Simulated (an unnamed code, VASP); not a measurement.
**Two plane-wave programs on ZrO2**

```
Zr O
1.0
     3.74507    0.00000    0.00000
     0.00000    3.74507    0.00000
     0.00000    0.00000    5.15944
Zr O
2 4
Direct
  0.00000 0.00000 0.00000
  0.50000 0.50000 0.50000
  0.00000 0.50000 0.31042
  0.00000 0.50000 0.81042
  0.50000 0.00000 0.68958
  0.50000 0.00000 0.18958
```

Change from the starting cell: epitaxial_xy strain +4.0%.

Alike in both runs: task single point; functional PBE; k mesh 8 × 8 × 6; occupations fermi-dirac, width 0.02 eV; no spin polarisation.

```csv
,VASP,unnamed code
version,VASP 6.6.1,unnamed code
potentials or method,"VASP PAW PBE potentials, release 64 (Zr_sv, O)","plane waves, PAW"
plane-wave cutoff (eV),600,420
valence electrons in the cell,48,48
```

The unnamed code gave:

* gap on the k mesh at the Fermi level (eV): 3.29
* pressure (GPa): -9.4
* traceless stress, the component that is largest in VASP (GPa): 12.62
* rms of the force components (eV/Å): 0.004

**Question.** What did VASP give for the same quantities?

**Answer.** gap on the k mesh at the Fermi level (eV): 3.29; pressure (GPa): -9.4; traceless stress, the component that is largest in VASP (GPa): 12.54; rms of the force components (eV/Å): 0.012.

Atom by atom the forces differ by 0.008 eV/Å (rms over components).

Cost of the runs:

- unnamed code: 2.7 s of wall time on 2 threads of an AMD EPYC 7R13 (Zen 3), started by `dft run input.yaml --threads 2 --pin off --max-ram 18432MiB --backend cpu --events-out ev --progress --plain --runs-dir out`.

Each time is that of a single run on a shared host, so it is rough. A run may also have computed things that aren't shown. The unnamed code was a development build.
